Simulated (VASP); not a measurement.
# Ti3Pb2O2 (R-3m) in VASP: relaxation of cell and atoms with PBE

Aim: the relaxation of cell and atoms of Ti3Pb2O2 with PBE.

All numbers are computed with VASP 6.6.1; they aren't measurements. Logs are shortened: lines on timing, memory, paths and dates and some standing lists are left out, and cuts for length are marked.

**1. The cell of the first run**

It takes space group R-3m (No. 166, trigonal). The conventional cell has a = 5.908 Å, b = 5.908 Å, c = 14.400 Å, α = 90.00°, β = 90.00°, γ = 120.00°. Ti (site symmetry 2/m) has 2 O at 1.95 Å within 2.6 Å. Pb (site symmetry -3m) has 6 Ti at 2.94 Å and 8 O at 3.35 to 3.71 Å within 3.9 Å. Within 3.9 Å of Pb (site symmetry -3m) lie 6 Ti at 2.95 Å and 8 O at 3.54 to 3.85 Å. O (site symmetry 3m) has 3 Ti at 1.95 Å within 2.6 Å.

The cell was generated, and may not be a known phase.

**2. Relaxation of cell and atoms, PBE**

Contents of INCAR:

```
SYSTEM = Ti3Pb2O2
ALGO = Normal
EDIFF = 1E-6
EDIFFG = -0.01
ENCUT = 600
GGA = PE
IBRION = 2
ISIF = 3
ISMEAR = 0
LASPH = .True.
LCHARG = .False.
LREAL = .False.
LWAVE = .False.
NELM = 100
NSW = 100
PREC = Accurate
SIGMA = 0.1
```

Contents of KPOINTS:

```
k-points
0
Gamma
  6 6 6
  0 0 0
```

Contents of POSCAR:

```
Ti3Pb2O2
1.0
    2.9539910649      1.7054875365      4.8001172161
   -2.9539910649      1.7054875365      4.8001172161
    0.0000000000     -3.4109750730      4.8001172161
Ti Pb O
3 2 2
Direct
    0.5000000000      0.0000000000      0.0000000000
    0.0000000000      0.0000000000      0.5000000000
    0.0000000000      0.5000000000      0.0000000000
    0.0000000000      0.0000000000      0.0000000000
    0.5000000000      0.5000000000      0.5000000000
    0.7674513179      0.7674513179      0.7674513179
    0.2325486821      0.2325486821      0.2325486821
```

Potentials or basis: VASP PAW PBE potentials, release 64 (Ti_sv, Pb_d, O).

Launch:

```bash
$ cat potpaw_PBE.64/Ti_sv/POTCAR potpaw_PBE.64/Pb_d/POTCAR potpaw_PBE.64/O/POTCAR > POTCAR
$ mpirun -np 1 vasp_std > vasp.out
```

OUTCAR:

```text
SYSTEM = Ti3Pb2O2
   EDIFF = 1E-6
   EDIFFG = -0.01
   ENCUT = 600
   GGA = PE
   IBRION = 2
   ISIF = 3
   ISMEAR = 0
   LASPH = .True.
   LREAL = .False.
   NELM = 100
   NSW = 100
   PREC = Accurate

 ion  position               nearest neighbor table
   1  0.500  0.000  0.000-   6 1.95   7 1.95   4 2.94   4 2.94   5 2.95   5 2.95
   2  0.000  0.000  0.500-   6 1.95   7 1.95   4 2.94   4 2.94   5 2.95   5 2.95
   3  0.000  0.500  0.000-   6 1.95   7 1.95   4 2.94   4 2.94   5 2.95   5 2.95
   4  0.000  0.000  0.000-   2 2.94   2 2.94   3 2.94   1 2.94   3 2.94   1 2.94
   5  0.500  0.500  0.500-   1 2.95   3 2.95   1 2.95   3 2.95   2 2.95   2 2.95
   6  0.767  0.767  0.767-   2 1.95   1 1.95   3 1.95
   7  0.233  0.233  0.233-   2 1.95   1 1.95   3 1.95

  LATTYP: Found a trigonal (rhomboedric) cell.
 ALAT       =     5.8886226095
 COS(alpha) =     0.4967069814

  Lattice vectors:

 A1 = (   2.9539910649,   1.7054875365,   4.8001172161)
 A2 = (  -2.9539910649,   1.7054875365,   4.8001172161)
 A3 = (   0.0000000000,  -3.4109750730,   4.8001172161)

Analysis of symmetry for initial positions (statically):
=====================================================================
 Subroutine PRICEL returns:
 Original cell was already a primitive cell.

 Routine SETGRP: Setting up the symmetry group for a
 trigonal (rhombohedral) supercell.

 Subroutine GETGRP returns: Found 12 space group operations
 (whereof 12 operations were pure point group operations)
 out of a pool of 12 trial point group operations.

The static configuration has the point symmetry D_3d.

Analysis of symmetry for dynamics (positions and initial velocities):
=====================================================================
 Subroutine PRICEL returns:
 Original cell was already a primitive cell.

 Routine SETGRP: Setting up the symmetry group for a
 trigonal (rhombohedral) supercell.

 Subroutine GETGRP returns: Found 12 space group operations
 (whereof 12 operations were pure point group operations)
 out of a pool of 12 trial point group operations.

The dynamic configuration has the point symmetry D_3d.

 Subroutine INISYM returns: Found 12 space group operations
 (whereof 12 operations are pure point group operations),
 and found     1 'primitive' translations

----------------------------------------------------------------------------------------

                                     Primitive cell

  volume of cell :     145.0978

  direct lattice vectors                    reciprocal lattice vectors
     2.953991065  1.705487536  4.800117216     0.169262530  0.097723767  0.069442749
    -2.953991065  1.705487536  4.800117216    -0.169262530  0.097723767  0.069442749
     0.000000000 -3.410975073  4.800117216     0.000000000 -0.195447534  0.069442749

  length of vectors
     5.888622609  5.888622609  5.888622609     0.207417535  0.207417535  0.207417535

  position of ions in fractional coordinates (direct lattice)
     0.500000000  0.000000000  1.000000000
     1.000000000  1.000000000  0.500000000
     0.000000000  0.500000000  1.000000000
     0.000000000  0.000000000  0.000000000
     0.500000000  0.500000000  0.500000000
     0.767451318  0.767451318  0.767451318
     0.232548682  0.232548682  0.232548682

  ion indices of the primitive-cell ions
   primitive index   ion index
                 1           1
                 2           2
                 3           3
                 4           4
                 5           5
                 6           6
                 7           7

----------------------------------------------------------------------------------------

 KPOINTS: k-points

Automatic generation of k-mesh.
 Grid dimensions read from file:
 generate k-points for:    6    6    6

 Generating k-lattice:

  Cartesian coordinates                     Fractional coordinates (reciprocal lattice)
     0.028210422  0.016287295  0.011573791     0.166666667 -0.000000000 -0.000000000
    -0.028210422  0.016287295  0.011573791    -0.000000000  0.166666667 -0.000000000
     0.000000000 -0.032574589  0.011573791    -0.000000000 -0.000000000  0.166666667

  Length of vectors
     0.034569589  0.034569589  0.034569589

  Shift w.r.t. Gamma in fractional coordinates (k-lattice)
     0.000000000  0.000000000  0.000000000

 Subroutine IBZKPT returns following result:
 ===========================================

 Found     32 irreducible k-points:

 Following reciprocal coordinates:
            Coordinates               Weight
  0.000000  0.000000  0.000000      1.000000
  0.166667 -0.000000 -0.000000      6.000000
  0.333333 -0.000000  0.000000      6.000000
  0.500000 -0.000000  0.000000      3.000000
  0.166667  0.166667  0.000000      6.000000
  0.333333  0.166667 -0.000000     12.000000
[... 16 lines left out ...]
  0.500000  0.500000  0.166667      6.000000
 -0.333333  0.500000  0.166667     12.000000
 [... further k-points ...]
   k-points           NKPTS =     32   k-points in BZ     NKDIM =     32   number of bands    NBANDS=     45
   number of dos      NEDOS =    301   number of ions     NIONS =      7
   total plane-waves  NPLWV = 110592
   dimension x,y,z NGX =    48 NGY =   48 NGZ =   48
   dimension x,y,z NGXF=    96 NGYF=   96 NGZF=   96
   ions per type =               3   2   2
   NGX,Y,Z   is equivalent  to a cutoff of  13.55, 13.55, 13.55 a.u.
   NGXF,Y,Z  is equivalent  to a cutoff of  27.10, 27.10, 27.10 a.u.
 SYSTEM =  Ti3Pb2O2
   PREC   = accura    normal or accurate (medium, high low for compatibility)
   ISTART =      0    job   : 0-new  1-cont  2-samecut
   ICHARG =      2    charge: 1-file 2-atom 10-const
   ISPIN  =      1    spin polarized calculation?
   LNONCOLLINEAR =      F non collinear calculations
   LSORBIT =      F    spin-orbit coupling
   LASPH  =      T    aspherical Exc in radial PAW
   ENCUT  =  600.0 eV  44.10 Ry    6.64 a.u.  11.76 11.76 11.76*2*pi/ulx,y,z
   NELM   =    100;   NELMIN=  2; NELMDL= -5     # of ELM steps
   EDIFF  = 0.1E-05   stopping-criterion for ELM
   LREAL  =      F    real-space projection
   EDIFFG = -.1E-01   stopping-criterion for IOM
   NSW    =    100    number of steps for IOM
   IBRION =      2    ionic relax: 0-MD 1-quasi-New 2-CG
   NFREE  =      1    steps in history (QN), initial steepest desc. (CG)
   ISIF   =      3    stress and relaxation
   ISYM   =      2    0-nonsym 1-usesym 2-fastsym
   POTIM  = 0.5000    time-step for ionic-motion
   TEBEG  =    0.0;   TEEND  =   0.0 temperature during run
   PSTRESS=    0.0 pullay stress
   NELECT =      76.0000    total number of electrons
   NUPDOWN=      -1.0000    fix difference up-down
   EMIN   =  10.00;   EMAX   =-10.00  energy-range for DOS
   EFERMI =   0.00;   METHOD = LEGACY
   ISMEAR =     0;   SIGMA  =   0.10  broadening in eV -4-tet -1-fermi 0-gaus
   EFERMI_NEDOS =   21; number of points for ismear=-14 and -15
   IALGO  =     38    algorithm
   IMIX   =      4    mixing-type and parameters
     AMIX     =   0.40;   BMIX     =  1.00
     AMIX_MAG =   1.60;   BMIX_MAG =  1.00
  volume/ion in A,a.u.               =      20.73       139.88
  Fermi-wavevector in a.u.,A,eV,Ry     =   1.319651  2.493779 23.694257  1.741479
  Thomas-Fermi vector in A             =   2.449534
   LORBIT       =      0    0 simple, 1 ext, 2 COOP (PROOUT), +10 PAW based schemes
   GGA     = PE    functional components
   LHFCALC =     F    Hartree Fock is set to
   AEXX    =    0.0000 exact exchange contribution
   IVDW    =     0    specifies the selected vdW correction
   LEPSILON=     F    determine dielectric tensor
   LRPA    =     F    only Hartree local field effects (RPA)
 conjugate gradient relaxation of ions
 non-spin polarized calculation
 Gauss-broadening in eV      SIGMA  =   0.10
  energy-cutoff  :      600.00
  volume of cell :      145.10
 maximum number of plane-waves:      4909
   NGX = 23   NGY = 23   NGZ = 23

--------------------------------------- Ionic step        1  -------------------------------------------

 number of electron      75.9999989 magnetization

 Free energy of the ion-electron system (eV)
  ---------------------------------------------------
  ext. energy  EPLUGINS =         0.00000000
  ---------------------------------------------------
  free energy    TOTEN  =       -48.88552989 eV

  energy without entropy =      -48.85746816  energy(sigma->0) =      -48.87149903

------------------------ aborting loop because EDIFF is reached ----------------------------------------

  FORCE on cell =-STRESS in cart. coord.  units (eV):
  Direction    XX          YY          ZZ          XY          YZ          ZX
  --------------------------------------------------------------------------------------
  -------------------------------------------------------------------------------------
  Total        0.3645865      0.3645865      0.4091047     -0.0000000      0.0000000      0.0000000
  in kB        4.0257823      4.0257823      4.5173552     -0.0000000      0.0000000      0.0000000
  external PRESSURE =       4.1896399 kB  Pullay stress =       0.0000000 kB
[... 149 lines left out ...]
  energy  without entropy=      -48.8584523945  energy(sigma->0) =      -48.87256911

--------------------------------------- Ionic step        5  -------------------------------------------

 number of electron      75.9999989 magnetization

 Free energy of the ion-electron system (eV)
  ---------------------------------------------------
  ext. energy  EPLUGINS =         0.00000000
  ---------------------------------------------------
  free energy    TOTEN  =       -48.88703538 eV

  energy without entropy =      -48.85886440  energy(sigma->0) =      -48.87294989

 E-fermi :   6.0441     XC(G=0):  -9.8663

 val. band max:        6.0344127155   @ k =  -0.1667   0.1667   0.1667
 cond. band min:       6.0529356265   @ k =  -0.3333   0.3333   0.1667
 fundamental gap:      0.0185229110
 Fermi energy:         6.0441030320

 k-point     1 :       0.0000    0.0000    0.0000
  band No.  band energies     occupation
      1     -51.6720      2.00000
      2     -51.6136      2.00000
      3     -51.6136      2.00000
      4     -28.5187      2.00000
      5     -28.0582      2.00000
      6     -28.0582      2.00000
[... 1141 lines left out ...]
     44       7.2397      0.00000
     45       7.3310      0.00000

 [... further k-points ...]

------------------------ aborting loop because EDIFF is reached ----------------------------------------

  FORCE on cell =-STRESS in cart. coord.  units (eV):
  Direction    XX          YY          ZZ          XY          YZ          ZX
  --------------------------------------------------------------------------------------
  -------------------------------------------------------------------------------------
  Total        0.0529537      0.0529537     -0.0422908     -0.0000000     -0.0000000     -0.0000000
  in kB        0.5796861      0.5796861     -0.4629589     -0.0000000     -0.0000000     -0.0000000
  external PRESSURE =       0.2321378 kB  Pullay stress =       0.0000000 kB
[... 22 lines left out ...]
  FREE ENERGIE OF THE ION-ELECTRON SYSTEM (eV)
  ---------------------------------------------------
  free  energy   TOTEN  =       -48.8870353804 eV

  energy  without entropy=      -48.8588643985  energy(sigma->0) =      -48.87294989

 reached required accuracy - stopping structural energy minimisation
```

It took 10 min on 1 thread of Intel Xeon 6975P-C (Granite Rapids), shared host; peak memory 0.49 GiB.

Results:

```
Free energy                           : -48.8870 eV
Relaxed volume                        : 20.91 Å³/atom
Relaxed cell                          : a = 5.914 Å, b = 5.914 Å, c = 5.914 Å, α = 60.04°, β = 60.04°, γ = 60.04°
Space group after relaxing (to 0.1 Å) : R-3m (No. 166)
Energy gained by relaxing             : 0.2 meV/atom
Ionic steps                           : 5
Pressure after relaxing               : 0.0 GPa
Band gap on the k mesh                : zero (bands 38 and 39 overlap by 0.78 eV)
```

Step by step:
| step | energy change (eV) | largest force (eV/Å) | pressure (GPa) | volume (Å³) |
| --- | --- | --- | --- | --- |
| 1 | 0.0000 | 0.0071 | 0.42 | 145.10 |
| 2 | -0.0003 | 0.1080 | -0.32 | 146.24 |
| 3 | -0.0008 | 0.0584 | 0.00 | 145.74 |
| 4 | -0.0012 | 0.0439 | 0.03 | 145.89 |
| 5 | -0.0015 | 0.0005 | 0.02 | 146.36 |

Final structure:
```cif
data_structure
_symmetry_space_group_name_H-M 'P 1'
_symmetry_Int_Tables_number 1
_cell_length_a 5.9136
_cell_length_b 5.9136
_cell_length_c 5.9136
_cell_angle_alpha 60.037
_cell_angle_beta 60.037
_cell_angle_gamma 60.037
_cell_volume 146.36
loop_
_atom_site_label
_atom_site_type_symbol
_atom_site_fract_x
_atom_site_fract_y
_atom_site_fract_z
_atom_site_occupancy
Ti1 Ti 0.50000 0.00000 0.00000 1
Ti2 Ti 0.00000 0.00000 0.50000 1
Ti3 Ti 0.00000 0.50000 0.00000 1
Pb1 Pb 0.00000 0.00000 0.00000 1
Pb2 Pb 0.50000 0.50000 0.50000 1
O1 O 0.76814 0.76814 0.76814 1
O2 O 0.23186 0.23186 0.23186 1
```

Caveat: spin-orbit coupling is left out, which moves the levels of the heavy elements.
